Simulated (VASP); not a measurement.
Crystal: GaMo.

```
Ga Mo
1.0
     0.00000    3.38350    3.38350
     3.38350    0.00000    3.38350
     3.38350    3.38350    0.00000
Ga Mo
2 2
Direct
  0.00000 0.00000 0.00000
  0.25000 0.25000 0.25000
  0.75000 0.75000 0.75000
  0.50000 0.50000 0.50000
```

The cell was generated, and may not be a known phase.

```yaml
Program: VASP 6.6.1
Task: relaxation of cell and atoms
Functional: PBE
Potentials_or_basis: VASP PAW PBE potentials, release 64 (Ga_d, Mo_sv)
Cutoff: 600 eV
k_mesh: 5 × 5 × 5
Occupations: gaussian, width 0.2 eV
Spin: no spin polarisation
```

At the start: pressure -22.2 GPa; volume 19.37 Å³/atom.

Where does the relaxation end?

Over 4 steps the energy falls by 343.9 meV/atom and the volume is 15.44 Å³/atom (-20.3 %); space group Fd-3m (No. 227, to 0.1 Å) before and after.

The path:
```csv
step,energy change (eV),largest force (eV/Å),pressure (GPa),volume (Å³)
1,0.0000,0.0000,-22.25,77.47
2,-0.0012,0.0000,49.89,51.06
3,-1.3738,0.0000,-1.29,62.11
4,-1.3756,0.0000,-0.31,61.76
```

Final structure:
```xyz
4
Lattice="0.0000 3.1373 3.1373 3.1373 0.0000 3.1373 3.1373 3.1373 0.0000" Properties=species:S:1:pos:R:3 pbc="T T T"
Ga    6.2745    6.2745    6.2745
Ga    1.5686    1.5686    1.5686
Mo    4.7059    4.7059    4.7059
Mo    3.1373    3.1373    3.1373
```

Caveat: the volume moved by over 15 % at a fixed basis, so the end points are rough.

Time and hardware: the PBE cell relaxation behind this (4 atoms in its input) took 61 s of wall time on one MPI rank of Intel Xeon 8481C. Command: `mpirun -np 1 vasp_std > vasp.out`. The host was shared with other jobs.
